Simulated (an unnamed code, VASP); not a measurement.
Na2S in VASP and in the unnamed code

The input POSCAR:

```
Na2S
1.0
    0.0000000000      3.2735000000      3.2735000000
    3.2735000000      0.0000000000      3.2735000000
    3.2735000000      3.2735000000      0.0000000000
Na S
2 1
Direct
    0.2500000000      0.2500000000      0.2500000000
    0.7500000000      0.7500000000      0.7500000000
    0.0000000000      0.0000000000      0.0000000000
```

File INCAR.step1:

```
SYSTEM = Na2S
  ALGO = Normal
  EDIFF = 1E-5
  EDIFFG = -0.005
  ENCUT = 550
  GGA = PE
  GGA_COMPAT = .False.
  IBRION = 2
  ISIF = 3
  ISMEAR = -1
  LASPH = .True.
  LCHARG = .False.
  LREAL = .False.
  LWAVE = .True.
  NELM = 120
  NELMIN = 4
  NSW = 100
  PREC = Accurate
  SIGMA = 0.02
```

File INCAR.step2:

```
SYSTEM = Na2S
  ALGO = Normal
  EDIFF = 1E-7
  EDIFFG = -0.01
  ENCUT = 550
  GGA_COMPAT = .False.
  IBRION = 2
  ISIF = 3
  ISMEAR = -1
  ISTART = 1
  LASPH = .True.
  LCHARG = .False.
  LMIXTAU = .True.
  LREAL = .False.
  LWAVE = .False.
  METAGGA = R2SCAN
  NELM = 120
  NELMIN = 4
  NSW = 80
  PREC = Accurate
  SIGMA = 0.02
```

File KPOINTS:

```
k-points
0
Gamma
  8 8 8
  0 0 0
```

Input for the unnamed code:

```yaml
crystal:
  lattice:
    - [0.0, 3.2735, 3.2735]
    - [3.2735, 0.0, 3.2735]
    - [3.2735, 3.2735, 0.0]
  atoms:
    - { symbol: Na, position: [0.25, 0.25, 0.25] }
    - { symbol: Na, position: [0.75, 0.75, 0.75] }
    - { symbol: S, position: [0.0, 0.0, 0.0] }
  symmetry: { tolerance: 0.0003 }
hamiltonian:
  xc: r2scan
  pseudopotentials: { kind: paw, paw: { folder: soft_1 } }
basis:
  ecutwfc: 500
magnetization:
  spin_polarized: false
scf:
  occupations: { method: fermi_dirac, width: 0.02 }
kpoints:
  mp_grid: { grid: [8, 8, 8], shift: [0, 0, 0] }
output:
  forces: true
  stress: true
  eigenvalues: true
relax:
  max_steps: 60
  cell: {}
```

Alike in both runs: task relaxation of cell and atoms; functional r2SCAN; k mesh 8 × 8 × 8; occupations fermi-dirac, width 0.02 eV; no spin polarisation.

```csv
,VASP,unnamed code
version,VASP 6.6.1,unnamed code
potentials or method,"VASP PAW PBE potentials, release 64 (Na_pv, S)",PAW plane waves
plane-wave cutoff (eV),550,500
valence electrons in the cell,20,24
```

The unnamed code gave:

* gap on the k mesh at the Fermi level, each at its own relaxed structure (eV): 3.09
* relaxed volume (Å³/atom): 23.01
* relaxed length of the cell vector where the two differ most in proportion (Å): 4.605

Which values does VASP return?

gap on the k mesh at the Fermi level, each at its own relaxed structure (eV): 3.13; relaxed volume (Å³/atom): 22.92; relaxed length of the cell vector where the two differ most in proportion (Å): 4.598.

VASP's potentials were made for PBE, not for r2SCAN. VASP's potentials hold 20 valence electrons a cell and the unnamed code's 24, so a difference there can come from the potentials and not from the codes.

Run times:

- unnamed code: 12 s of wall time on 2 threads of an Arm Neoverse V1, started by `dft run input.yaml --threads 2 --pin off --max-ram 5632MiB --backend cpu --events-out ev --progress --plain --runs-dir out`.

Each time is that of a single run on a host shared with other jobs, which can slow it. The unnamed code's time covers its whole relaxation, of 4 steps. The unnamed code was a development build. These times show the scale of the cost.
